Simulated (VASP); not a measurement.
# Al (P1) in VASP: relaxation of the atoms with LDA

Aim: the relaxation of the atoms of Al with LDA.

Program: VASP 6.6.1. These are calculated values, not measurements. Logs are shortened: lines on timing, memory, paths and dates and some standing lists are left out, and cuts for length are marked.

## Step 1: The cell of the first run

The typed cell holds 8 atoms: a = 5.585 Å, b = 5.749 Å, c = 6.127 Å, α = 65.96°, β = 52.86°, γ = 65.54°.

## Step 2: Relaxation of the atoms, LDA

Input file INCAR:

```
PREC     = Accurate       # precision mode
ENCUT    = 520            # plane-wave cutoff, eV
EDIFF    = 1E-6           # SCF threshold, eV
ISMEAR   = 0              # smearing method
SIGMA    = 0.15           # smearing width, eV
LREAL    = False          # projectors in reciprocal space
LASPH    = True           # aspherical terms in the spheres
NELM     = 60             # most SCF steps
ALGO     = Fast           # electronic algorithm
ISIF     = 2              # what is computed and relaxed
LWAVE    = False          # write WAVECAR
LCHARG   = False          # write CHGCAR
GGA      = CA             # functional
IBRION   = 2              # ionic algorithm
NSW      = 100            # ionic steps
EDIFFG   = -0.01          # ionic threshold
KPAR     = 4
```

Input file KPOINTS:

```
regular mesh
0
Gamma
  8 8 8
```

Input file POSCAR:

```
Al
1.0
   -0.1853565362      4.3595071568     -3.4865703318
   -4.1328642550     -0.3120366170     -3.9839634850
   -3.9540531180      4.6780891730      0.1332254800
Al
8
Direct
    0.4857128912      0.4890744125      0.0255315470
   -0.0119497999      0.4994839900      0.0350098353
    0.5299802631      0.0101420083     -0.0501161617
    0.0349263219     -0.0003612200     -0.0040543870
    0.4828740998      0.5243090805      0.4963740943
    0.0097444720      0.4958428705      0.4852993806
    0.4728659080      0.0375276104      0.4866029623
   -0.0041541562     -0.0560187522      0.5253527292
```

Potentials or basis: VASP PAW LDA potentials, release 64 (Al).

The run is started by

```
$ cat potpaw_LDA.64/Al/POTCAR > POTCAR
$ mpirun -np 4 vasp_std > vasp.out
```

OUTCAR:

```text
PREC = Accurate
   ENCUT = 520
   EDIFF = 1E-6
   ISMEAR = 0
   LREAL = False
   LASPH = True
   NELM = 60
   ISIF = 2
   GGA = CA
   IBRION = 2
   NSW = 100
   EDIFFG = -0.01

 ion  position               nearest neighbor table
   1  0.486  0.489  0.026-   6 2.44   2 2.72   6 2.80   3 2.86   2 2.87   3 2.93   7 2.94   5 2.96
                             4 3.00   4 3.16   5 3.17
   2  0.988  0.499  0.035-   5 2.52   1 2.72   5 2.73   6 2.83   1 2.87   4 2.87   4 2.89   3 3.10
                             3 3.10   8 3.12   6 3.30
   3  0.530  0.010  0.950-   8 2.34   4 2.63   1 2.86   1 2.93   8 2.94   4 2.97   7 2.98   2 3.10
                             2 3.10   7 3.17   5 3.17   5 3.32
   4  0.035  1.000  0.996-   7 2.54   3 2.63   7 2.74   2 2.87   2 2.89   3 2.97   1 3.00   8 3.00
                             1 3.16   8 3.17   6 3.19   6 3.30
   5  0.483  0.524  0.496-   2 2.52   2 2.73   8 2.75   6 2.76   6 2.84   7 2.85   7 2.90   1 2.96
                             3 3.17   1 3.17   3 3.32
   6  0.010  0.496  0.485-   1 2.44   8 2.65   5 2.76   1 2.80   2 2.83   7 2.83   5 2.84   8 3.11
                             4 3.19   4 3.30   2 3.30   7 3.31
   7  0.473  0.038  0.487-   4 2.54   4 2.74   8 2.79   6 2.83   5 2.85   8 2.88   5 2.90   1 2.94
                             3 2.98   3 3.17   6 3.31
   8  0.996  0.944  0.525-   3 2.34   6 2.65   5 2.75   7 2.79   7 2.88   3 2.94   4 3.00   6 3.11
                             2 3.12   4 3.17

  LATTYP: Found a triclinic cell.
 ALAT       =     7.6385504776
 B/A-ratio  =     0.8472588177
 C/A-ratio  =     1.8249547857
 COS(alpha) =     0.0120410309
 COS(beta)  =     0.6950621388
 COS(gamma) =     0.6982466276

  Lattice vectors:

 A1 = (   0.3641676732,   0.6306186332,   7.6037592968)
 A2 = (   0.1788111370,   4.9901257900,   4.1171889650)
 A3 = (  -3.3979835094,  -8.4004322974,  10.5929364754)

Analysis of symmetry for initial positions (statically):
=====================================================================
 Subroutine PRICEL returns:
 Original cell was already a primitive cell.

 Routine SETGRP: Setting up the symmetry group for a
 triclinic supercell.

 Subroutine GETGRP returns: Found  1 space group operations
 (whereof  1 operations were pure point group operations)
 out of a pool of  2 trial point group operations.

The static configuration has the point symmetry C_1 .

Analysis of symmetry for dynamics (positions and initial velocities):
=====================================================================
 Subroutine PRICEL returns:
 Original cell was already a primitive cell.

 Routine SETGRP: Setting up the symmetry group for a
 triclinic supercell.
[... 140 lines left out ...]
  Thomas-Fermi vector in A             =   2.035079
   LORBIT       =      0    0 simple, 1 ext, 2 COOP (PROOUT), +10 PAW based schemes
   GGA     = CA    functional components
   LHFCALC =     F    Hartree Fock is set to
   AEXX    =    0.0000 exact exchange contribution
   IVDW    =     0    specifies the selected vdW correction
   LEPSILON=     F    determine dielectric tensor
   LRPA    =     F    only Hartree local field effects (RPA)
 conjugate gradient relaxation of ions
 non-spin polarized calculation
 RMM-DIIS sequential band-by-band and
 Gauss-broadening in eV      SIGMA  =   0.15
  energy-cutoff  :      520.00
  volume of cell :      139.34
 maximum number of plane-waves:      3774
 NGX is ok and might be reduce to    42

--------------------------------------- Ionic step        1  -------------------------------------------

 number of electron      24.0000000 magnetization

 Free energy of the ion-electron system (eV)
  ---------------------------------------------------
  ext. energy  EPLUGINS =         0.00000000
  ---------------------------------------------------
  free energy    TOTEN  =       -31.94800426 eV

  energy without entropy =      -31.90985093  energy(sigma->0) =      -31.92892759

------------------------ aborting loop because EDIFF is reached ----------------------------------------

  FORCE on cell =-STRESS in cart. coord.  units (eV):
  Direction    XX          YY          ZZ          XY          YZ          ZX
  --------------------------------------------------------------------------------------
  -------------------------------------------------------------------------------------
  Total        2.1741704     -5.7934218      3.0877146      0.0538364     -1.8395466     -5.4433248
  in kB       24.9995519    -66.6152693     35.5038777      0.6190343    -21.1519024    -62.5897028
  external PRESSURE =      -2.0372799 kB  Pullay stress =       0.0000000 kB
[... 107 lines left out ...]
  FREE ENERGIE OF THE ION-ELECTRON SYSTEM (eV)
  ---------------------------------------------------
  free  energy   TOTEN  =       -32.4347094133 eV

  energy  without entropy=      -32.3976895918  energy(sigma->0) =      -32.41619950

[... ionic steps 4 to 50 ...]

--------------------------------------- Ionic step       51  -------------------------------------------

 number of electron      24.0000000 magnetization

------------------------ aborting loop because EDIFF is reached ----------------------------------------
[... 79 lines left out ...]
--------------------------------------- Ionic step       53  -------------------------------------------

 number of electron      24.0000000 magnetization

 Free energy of the ion-electron system (eV)
  ---------------------------------------------------
  ext. energy  EPLUGINS =         0.00000000
  ---------------------------------------------------
  free energy    TOTEN  =       -33.08536825 eV

  energy without entropy =      -33.04805569  energy(sigma->0) =      -33.06671197

 E-fermi :   7.2085     XC(G=0): -10.1409

 val. band max:        7.2060273342   @ k =   0.5000   0.1250   0.1250
 cond. band min:       7.2085936997   @ k =   0.2500  -0.1250   0.2500
 fundamental gap:      0.0025663655
 Fermi energy:         7.2085020676

 k-point     1 :       0.0000    0.0000    0.0000
  band No.  band energies     occupation
      1      -3.4968      2.00000
      2       2.0386      2.00000
      3       2.0394      2.00000
      4       2.8495      2.00000
      5       2.8729      2.00000
      6       3.0934      2.00000
[... 457 lines left out ...]
      4       1.0658      2.00000
      5       1.6064      2.00000
      6       2.4598      2.00000
[... 9 lines left out ...]
     16       8.3069      0.00000
     17      10.6855      0.00000

 [... further k-points ...]
[... 5 lines left out ...]
  --------------------------------------------------------------------------------------
  -------------------------------------------------------------------------------------
  Total       -5.8665944     -3.4345599     -4.9016708     -1.5305279     -0.6737273      0.5576181
  in kB      -67.4566397    -39.4920548    -56.3615311    -17.5986716     -7.7468081      6.4117344
  external PRESSURE =     -54.4367419 kB  Pullay stress =       0.0000000 kB
[... 23 lines left out ...]
  FREE ENERGIE OF THE ION-ELECTRON SYSTEM (eV)
  ---------------------------------------------------
  free  energy   TOTEN  =       -33.0853682474 eV

  energy  without entropy=      -33.0480556894  energy(sigma->0) =      -33.06671197

 reached required accuracy - stopping structural energy minimisation
```

CONTCAR:

```text
Al
   1.00000000000000
    -0.1853565362000000    4.3595071568000003   -3.4865703317999999
    -4.1328642550000003   -0.3120366170000000   -3.9839634849999999
    -3.9540531180000000    4.6780891730000000    0.1332254800000000
  Al
     8
Direct
     0.5022385663133908    0.6211289831485500    0.9985824986958013
     0.9972022929580159    0.6290145317598927    0.0017758059176903
     0.5024179500817801    0.1211488750535049    0.9982812665912081
     0.9971668187834013    0.1289402228753308    0.0017871900462874
     0.4977325844573123    0.3776744651967228    0.5020304942854972
     0.0023551594486193    0.3721983970599441    0.4981007905342558
     0.4981151360304172    0.8779059803695449    0.5015575151532619
     0.0027714918270680    0.8719885445365024    0.4978844387760052

  0.00000000E+00  0.00000000E+00  0.00000000E+00
  0.00000000E+00  0.00000000E+00  0.00000000E+00
  0.00000000E+00  0.00000000E+00  0.00000000E+00
  0.00000000E+00  0.00000000E+00  0.00000000E+00
  0.00000000E+00  0.00000000E+00  0.00000000E+00
  0.00000000E+00  0.00000000E+00  0.00000000E+00
  0.00000000E+00  0.00000000E+00  0.00000000E+00
  0.00000000E+00  0.00000000E+00  0.00000000E+00
```

Run time: 38 min. Hardware: 4 MPI ranks of Intel Xeon 6975P-C (Granite Rapids), shared host; peak memory 0.56 GiB.

Results:

| Quantity | Value |
| --- | --- |
| Free energy | -33.0854 eV |
| Energy gained by relaxing | 142.2 meV/atom |
| Ionic steps | 53 |
| Pressure after relaxing | -5.4 GPa |
| Largest force after relaxing | 0.007 eV/Å |
| Band gap on the k mesh | zero (bands 12 and 13 overlap by 3.17 eV) |

Forces on the atoms (eV/Å):
```
Al  -0.001  0.000 -0.006
Al   0.007 -0.002  0.001
Al  -0.004  0.002 -0.003
Al   0.005 -0.001 -0.001
Al   0.001 -0.003 -0.002
Al  -0.001  0.002  0.003
Al   0.000  0.001  0.005
Al  -0.005  0.002  0.002
```

The path:
| step | energy change (eV) | largest force (eV/Å) | pressure (GPa) |
| --- | --- | --- | --- |
| 1 | 0.0000 | 2.0086 | -0.20 |
| 3 | -0.4867 | 0.4714 | -1.72 |
| 5 | -0.5170 | 0.3138 | -1.88 |
| 7 | -0.5605 | 0.1648 | -2.17 |
| 9 | -0.5698 | 0.1070 | -2.24 |
| 11 | -0.5809 | 0.1364 | -2.32 |
| 13 | -0.5981 | 0.1349 | -2.38 |
| 15 | -0.6119 | 0.1436 | -2.38 |
| 17 | -0.6232 | 0.1533 | -2.40 |
| 19 | -0.6367 | 0.2323 | -2.49 |
| 21 | -0.6674 | 0.2126 | -2.65 |
| 23 | -0.6702 | 0.2524 | -2.67 |
| 25 | -0.7056 | 0.3423 | -2.81 |
| 27 | -0.7526 | 0.4523 | -3.04 |
| 29 | -0.8174 | 0.8337 | -3.46 |
| 31 | -0.9773 | 0.7186 | -4.45 |
| 33 | -0.9870 | 0.6869 | -4.55 |
| 35 | -1.0861 | 0.2670 | -5.02 |
| 37 | -1.1172 | 0.1447 | -5.26 |
| 39 | -1.1248 | 0.1206 | -5.33 |
| 41 | -1.1321 | 0.0642 | -5.39 |
| 43 | -1.1347 | 0.0553 | -5.42 |
| 45 | -1.1364 | 0.0231 | -5.44 |
| 47 | -1.1370 | 0.0126 | -5.44 |
| 49 | -1.1371 | 0.0104 | -5.44 |
| 51 | -1.1373 | 0.0107 | -5.44 |
| 53 | -1.1374 | 0.0069 | -5.44 |

Final structure:
```
Al
1.0
    -0.18536    4.35951   -3.48657
    -4.13286   -0.31204   -3.98396
    -3.95405    4.67809    0.13323
Al
8
Direct
  0.50224 0.62113 0.99858
  0.99720 0.62901 0.00178
  0.50242 0.12115 0.99828
  0.99717 0.12894 0.00179
  0.49773 0.37767 0.50203
  0.00236 0.37220 0.49810
  0.49812 0.87791 0.50156
  0.00277 0.87199 0.49788
```
